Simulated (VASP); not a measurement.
Mg2Cl, 3 atoms in the cell. The cell holds a sheet with vacuum, 3 atoms: a = 5.447 Å, b = 5.447 Å, c = 23.800 Å, α = 90.00°, β = 90.00°, γ = 120.00°. 

* Program: VASP 6.6.1
* Task: single point
* Functional: PBE
* Potentials or basis: VASP PAW PBE potentials, release 64 (Mg, Cl)
* Cutoff: 520 eV
* k mesh: 12 × 12 × 1
* Occupations: gaussian, width 0.1 eV
* Spin: no spin polarisation
* Dipole correction: yes
* Further INCAR settings: ALGO = Normal; EDIFF = 1e-06; NBANDS = 12; NELMDL = -8

Potentials or basis: VASP PAW PBE potentials, release 64 (Mg, Cl).

Run with:

```bash
$ cat potpaw_PBE.64/Mg/POTCAR potpaw_PBE.64/Cl/POTCAR > POTCAR
$ mpirun -np 1 vasp_std > vasp.out
```

Hardware: 1 thread of Intel(R) Xeon(R) Processor (Emerald Rapids), on a shared host.

Q: Estimate the wall time of this run.

A: It took 4.8 min on 1 thread of Intel(R) Xeon(R) Processor (Emerald Rapids), on a shared host, peak memory 0.71 GiB. Counts: scf iterations 24, k points 19.
